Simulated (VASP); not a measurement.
# BeTe (F-43m) in VASP: further runs

Runs on BeTe. Level: PBE. Tasks: single point.

Everything below comes from runs of VASP 6.6.1. Logs are shortened: lines on timing, memory, paths and dates and some standing lists are left out, and cuts for length are marked.

### Step 1. The cell of the first run

Symmetry: F-43m, No. 216, cubic system. Conventional cell: a = 5.664 Å, b = 5.664 Å, c = 5.664 Å, α = 90.00°, β = 90.00°, γ = 90.00°. Be (site symmetry -43m) has 4 Te at 2.45 Å within 3.2 Å. Within 3.2 Å of Te (site symmetry -43m) lie 4 Be at 2.45 Å.

### Step 2. Single point, PBE

The input, INCAR:

```
  ALGO = Normal
  EDIFF = 1E-6
  ENCUT = 600
  GGA = PE
  GGA_COMPAT = False
  ISIF = 2
  ISMEAR = 0
  LASPH = True
  LCHARG = False
  LREAL = False
  LWAVE = False
  NBANDS = 11
  NELM = 120
  PREC = Accurate
  SIGMA = 0.02
```

The input, KPOINTS:

```
k-points
0
Gamma
  8 8 8
```

The input, POSCAR:

```
BeTe
1.0
    0.0000000000      2.8317614015      2.8317614015
    2.8317614015      0.0000000000      2.8317614015
    2.8317614015      2.8317614015      0.0000000000
Be Te
1 1
Direct
    0.0000000000      0.0000000000      0.0000000000
    0.2500000000      0.2500000000      0.2500000000
```

Potentials or basis: VASP PAW PBE potentials, release 64 (Be, Te).

Launch:

```sh
cat potpaw_PBE.64/Be/POTCAR potpaw_PBE.64/Te/POTCAR > POTCAR
mpirun -np 1 vasp_std > vasp.out
```

OUTCAR:

```text
EDIFF = 1E-6
   ENCUT = 600
   GGA = PE
   ISIF = 2
   ISMEAR = 0
   LASPH = True
   LREAL = False
   NELM = 120
   PREC = Accurate

 ion  position               nearest neighbor table
   1  0.000  0.000  0.000-   2 2.45   2 2.45   2 2.45   2 2.45
   2  0.250  0.250  0.250-   1 2.45   1 2.45   1 2.45   1 2.45

  LATTYP: Found a face centered cubic cell.
 ALAT       =     5.6635228030

  Lattice vectors:

 A1 = (   0.0000000000,   2.8317614015,   2.8317614015)
 A2 = (   2.8317614015,   0.0000000000,   2.8317614015)
 A3 = (   2.8317614015,   2.8317614015,   0.0000000000)

Analysis of symmetry for initial positions (statically):
=====================================================================
 Subroutine PRICEL returns:
 Original cell was already a primitive cell.

 Routine SETGRP: Setting up the symmetry group for a
 face centered cubic supercell.

 Subroutine GETGRP returns: Found 24 space group operations
 (whereof 24 operations were pure point group operations)
 out of a pool of 48 trial point group operations.

The static configuration has the point symmetry T_d .

Analysis of symmetry for dynamics (positions and initial velocities):
=====================================================================
 Subroutine PRICEL returns:
 Original cell was already a primitive cell.

 Routine SETGRP: Setting up the symmetry group for a
 face centered cubic supercell.

 Subroutine GETGRP returns: Found 24 space group operations
 (whereof 24 operations were pure point group operations)
 out of a pool of 48 trial point group operations.

The dynamic configuration has the point symmetry T_d .

 Subroutine INISYM returns: Found 24 space group operations
 (whereof 24 operations are pure point group operations),
 and found     1 'primitive' translations

----------------------------------------------------------------------------------------

                                     Primitive cell

  volume of cell :      45.4151

  direct lattice vectors                    reciprocal lattice vectors
     0.000000000  2.831761402  2.831761402    -0.176568548  0.176568548  0.176568548
     2.831761402  0.000000000  2.831761402     0.176568548 -0.176568548  0.176568548
     2.831761402  2.831761402  0.000000000     0.176568548  0.176568548 -0.176568548

  length of vectors
     4.004715379  4.004715379  4.004715379     0.305825697  0.305825697  0.305825697

  position of ions in fractional coordinates (direct lattice)
     0.000000000  0.000000000  0.000000000
     0.250000000  0.250000000  0.250000000

  ion indices of the primitive-cell ions
   primitive index   ion index
                 1           1
                 2           2

----------------------------------------------------------------------------------------

 KPOINTS: k-points

Automatic generation of k-mesh.
 Grid dimensions read from file:
 generate k-points for:    8    8    8

 Generating k-lattice:

  Cartesian coordinates                     Fractional coordinates (reciprocal lattice)
    -0.022071069  0.022071069  0.022071069     0.125000000  0.000000000  0.000000000
     0.022071069 -0.022071069  0.022071069     0.000000000  0.125000000  0.000000000
     0.022071069  0.022071069 -0.022071069     0.000000000  0.000000000  0.125000000

  Length of vectors
     0.038228212  0.038228212  0.038228212

  Shift w.r.t. Gamma in fractional coordinates (k-lattice)
     0.000000000  0.000000000  0.000000000

 Subroutine IBZKPT returns following result:
 ===========================================

 Found     29 irreducible k-points:

 Following reciprocal coordinates:
            Coordinates               Weight
  0.000000  0.000000  0.000000      1.000000
  0.125000  0.000000  0.000000      8.000000
  0.250000  0.000000  0.000000      8.000000
  0.375000  0.000000  0.000000      8.000000
  0.500000  0.000000  0.000000      4.000000
  0.125000  0.125000  0.000000      6.000000
[... 16 lines left out ...]
  0.500000  0.250000  0.125000     48.000000
 -0.375000  0.250000  0.125000     24.000000
 [... further k-points ...]
   k-points           NKPTS =     29   k-points in BZ     NKDIM =     29   number of bands    NBANDS=     11
   number of dos      NEDOS =    301   number of ions     NIONS =      2
   total plane-waves  NPLWV =  32768
   dimension x,y,z NGX =    32 NGY =   32 NGZ =   32
   dimension x,y,z NGXF=    64 NGYF=   64 NGZF=   64
   ions per type =               1   1
   NGX,Y,Z   is equivalent  to a cutoff of  13.28, 13.28, 13.28 a.u.
   NGXF,Y,Z  is equivalent  to a cutoff of  26.57, 26.57, 26.57 a.u.
 SYSTEM =  unknown system
   PREC   = accura    normal or accurate (medium, high low for compatibility)
   ISTART =      0    job   : 0-new  1-cont  2-samecut
   ICHARG =      2    charge: 1-file 2-atom 10-const
   ISPIN  =      1    spin polarized calculation?
   LNONCOLLINEAR =      F non collinear calculations
   LSORBIT =      F    spin-orbit coupling
   LASPH  =      T    aspherical Exc in radial PAW
   ENCUT  =  600.0 eV  44.10 Ry    6.64 a.u.   8.00  8.00  8.00*2*pi/ulx,y,z
   NELM   =    120;   NELMIN=  2; NELMDL= -5     # of ELM steps
   EDIFF  = 0.1E-05   stopping-criterion for ELM
   LREAL  =      F    real-space projection
   EDIFFG = 0.1E-04   stopping-criterion for IOM
   NSW    =      0    number of steps for IOM
   IBRION =     -1    ionic relax: 0-MD 1-quasi-New 2-CG
   NFREE  =      0    steps in history (QN), initial steepest desc. (CG)
   ISIF   =      2    stress and relaxation
   ISYM   =      2    0-nonsym 1-usesym 2-fastsym
   POTIM  = 0.5000    time-step for ionic-motion
   TEBEG  =    0.0;   TEEND  =   0.0 temperature during run
   PSTRESS=    0.0 pullay stress
   NELECT =       8.0000    total number of electrons
   NUPDOWN=      -1.0000    fix difference up-down
   EMIN   =  10.00;   EMAX   =-10.00  energy-range for DOS
   EFERMI =   0.00;   METHOD = LEGACY
   ISMEAR =     0;   SIGMA  =   0.02  broadening in eV -4-tet -1-fermi 0-gaus
   EFERMI_NEDOS =   21; number of points for ismear=-14 and -15
   IALGO  =     38    algorithm
   IMIX   =      4    mixing-type and parameters
     AMIX     =   0.40;   BMIX     =  1.00
     AMIX_MAG =   1.60;   BMIX_MAG =  1.00
  volume/ion in A,a.u.               =      22.71       153.24
  Fermi-wavevector in a.u.,A,eV,Ry     =   0.917709  1.734218 11.458680  0.842189
  Thomas-Fermi vector in A             =   2.042708
   LORBIT       =      0    0 simple, 1 ext, 2 COOP (PROOUT), +10 PAW based schemes
   GGA     = PE    functional components
   LHFCALC =     F    Hartree Fock is set to
   AEXX    =    0.0000 exact exchange contribution
   IVDW    =     0    specifies the selected vdW correction
   LEPSILON=     F    determine dielectric tensor
   LRPA    =     F    only Hartree local field effects (RPA)
 non-spin polarized calculation
 Gauss-broadening in eV      SIGMA  =   0.02
  energy-cutoff  :      600.00
  volume of cell :       45.42
 maximum number of plane-waves:      1540
   NGX = 15   NGY = 15   NGZ = 15

 number of electron       8.0000000 magnetization

 Free energy of the ion-electron system (eV)
  ---------------------------------------------------
  ext. energy  EPLUGINS =         0.00000000
  ---------------------------------------------------
  free energy    TOTEN  =        -7.62449096 eV

  energy without entropy =       -7.62449096  energy(sigma->0) =       -7.62449096

 E-fermi :   5.0326     XC(G=0):  -8.9896

 val. band max:        4.9102681043   @ k =   0.0000   0.0000   0.0000
 cond. band min:       6.9244744675   @ k =   0.5000   0.5000   0.0000
 fundamental gap:      2.0142063631
 Fermi energy:         5.0326031586

 k-point     1 :       0.0000    0.0000    0.0000
  band No.  band energies     occupation
      1      -7.2775      2.00000
      2       4.9103      2.00000
      3       4.9103      2.00000
      4       4.9103      2.00000
      5       8.5336      0.00000
      6       8.5336      0.00000
      7       8.5336      0.00000
      8       8.6100      0.00000
      9      13.2018      0.00000
     10      15.1199      0.00000
     11      15.1199      0.00000

 k-point     2 :       0.1250    0.0000    0.0000
  band No.  band energies     occupation
      1      -7.1335      2.00000
      2       3.6172      2.00000
      3       4.6822      2.00000
      4       4.6822      2.00000
      5       8.4188      0.00000
      6       8.8688      0.00000
      7       8.8688      0.00000
      8       9.9228      0.00000
      9      13.6276      0.00000
     10      14.2127      0.00000
     11      14.2127      0.00000

 k-point     3 :       0.2500    0.0000    0.0000
  band No.  band energies     occupation
      1      -6.7369      2.00000
      2       1.6482      2.00000
      3       4.2545      2.00000
      4       4.2545      2.00000
      5       8.1865      0.00000
      6       9.3921      0.00000
      7       9.3921      0.00000
      8      11.8544      0.00000
      9      13.9369      0.00000
     10      13.9369      0.00000
     11      13.9432      0.00000

 k-point     4 :       0.3750    0.0000    0.0000
  band No.  band energies     occupation
      1      -6.2349      2.00000
      2       0.0971      2.00000
      3       3.9243      2.00000
      4       3.9243      2.00000
      5       8.0060      0.00000
      6       9.5328      0.00000
      7       9.5328      0.00000
      8      12.7527      0.00000
      9      14.5950      0.00000
     10      14.9565      0.00000
     11      14.9565      0.00000
[... 239 lines left out ...]
 k-point    22 :       0.3750    0.2500    0.1250
  band No.  band energies     occupation
      1      -6.4096      2.00000
      2       1.3935      2.00000
      3       2.7153      2.00000
      4       3.7137      2.00000
      5       8.5109      0.00000
      6       9.7010      0.00000
      7      10.3116      0.00000
      8      11.1528      0.00000
      9      13.9052      0.00000
     10      15.4271      0.00000
     11      15.9629      0.00000

 k-point    23 :       0.5000    0.2500    0.1250
  band No.  band energies     occupation
      1      -5.9648      2.00000
      2       0.3669      2.00000
      3       2.1844      2.00000
      4       3.2702      2.00000
      5       8.9423      0.00000
      6       9.5794      0.00000
      7      10.7992      0.00000
      8      11.7848      0.00000
      9      14.7113      0.00000
     10      15.1692      0.00000
     11      17.0874      0.00000

 k-point    24 :      -0.3750    0.2500    0.1250
  band No.  band energies     occupation
      1      -5.7419      2.00000
      2      -0.1127      2.00000
      3       2.0742      2.00000
      4       3.0535      2.00000
      5       9.0930      0.00000
      6       9.3003      0.00000
      7      11.5245      0.00000
      8      12.6068      0.00000
      9      13.3854      0.00000
     10      16.4283      0.00000
     11      16.7665      0.00000

 [... further k-points ...]

------------------------ aborting loop because EDIFF is reached ----------------------------------------

  FORCE on cell =-STRESS in cart. coord.  units (eV):
  Direction    XX          YY          ZZ          XY          YZ          ZX
  --------------------------------------------------------------------------------------
  -------------------------------------------------------------------------------------
  Total        0.0411775      0.0411775      0.0411775      0.0000000      0.0000000     -0.0000000
  in kB        1.4526815      1.4526815      1.4526815      0.0000000      0.0000000     -0.0000000
  external PRESSURE =       1.4526815 kB  Pullay stress =       0.0000000 kB

 VOLUME and BASIS-vectors are now :
 -----------------------------------------------------------------------------
  energy-cutoff  :      600.00
  volume of cell :       45.42
      direct lattice vectors                 reciprocal lattice vectors
     0.000000000  2.831761402  2.831761402    -0.176568548  0.176568548  0.176568548
     2.831761402  0.000000000  2.831761402     0.176568548 -0.176568548  0.176568548
     2.831761402  2.831761402  0.000000000     0.176568548  0.176568548 -0.176568548

 POSITION                                       TOTAL-FORCE (eV/Angst)
 -----------------------------------------------------------------------------------
      0.00000      0.00000      0.00000        -0.000000     -0.000000     -0.000000
      1.41588      1.41588      1.41588         0.000000      0.000000      0.000000
 -----------------------------------------------------------------------------------
    total drift:                                0.000000      0.000000      0.000000

  FREE ENERGIE OF THE ION-ELECTRON SYSTEM (eV)
  ---------------------------------------------------
  free  energy   TOTEN  =        -7.6244909613 eV

  energy  without entropy=       -7.6244909613  energy(sigma->0) =       -7.62449096
```

Wall time 20 s (1 thread of Intel Xeon Platinum 8375C at 2.90GHz (Ice Lake), shared host); peak memory 0.18 GiB.

Results:

| Property | Result |
| --- | --- |
| Free energy | -7.6245 eV |
| Pressure | 0.1 GPa |
| Band gap on the k mesh | 2.01 eV (least direct gap 3.62 eV) |

Caveat: spin-orbit coupling is left out, which moves the levels of the heavy elements.

### Step 3. Single point, PBE

The input, INCAR:

```
SYSTEM = BeTe
PREC = Accurate
ENCUT = 600
EDIFF = 1E-6
ISMEAR = 1
SIGMA = 0.02
LREAL = .FALSE.
LASPH = .TRUE.
NELM = 120
ALGO = Normal
ISIF = 2
LWAVE = .FALSE.
LCHARG = .FALSE.
GGA = PE
NBANDS = 11
GGA_COMPAT = .FALSE.
```

The input, KPOINTS:

```
Automatic mesh
0
G
  8 8 8
  0 0 0
```

POSCAR is that of step 2.

Potentials or basis: VASP PAW PBE potentials, release 64 (Be, Te).

Launch:

```sh
cat potpaw_PBE.64/Be/POTCAR potpaw_PBE.64/Te/POTCAR > POTCAR
mpirun -np 1 vasp_std > vasp.out
```

It took 19 s on 1 thread of Intel Xeon Platinum 8375C at 2.90GHz (Ice Lake), shared host; peak memory 0.18 GiB.

The run converged. Its results:

```
Free energy            : -7.6245 eV
Pressure               : 0.1 GPa
Band gap on the k mesh : 2.01 eV (least direct gap 3.62 eV)
```

Levels at points of the mesh, in eV from the valence-band top:
```
           k point  band 1  band 2  band 3  band 4  band 5  band 6  band 7  band 8  band 9
(0.00, 0.00, 0.00)  -12.19    0.00    0.00    0.00    3.62    3.62    3.62    3.70    8.29
(0.50, 0.00, 0.00)  -10.88   -5.43   -1.10   -1.10    3.03    4.60    4.60    7.82   10.87
(0.50, 0.50, 0.00)  -10.41   -5.03   -2.58   -2.58    2.01    2.69    9.60    9.60   11.45
```

Caveat: spin-orbit coupling is left out, which moves the levels of the heavy elements. A k mesh can miss the band edges.
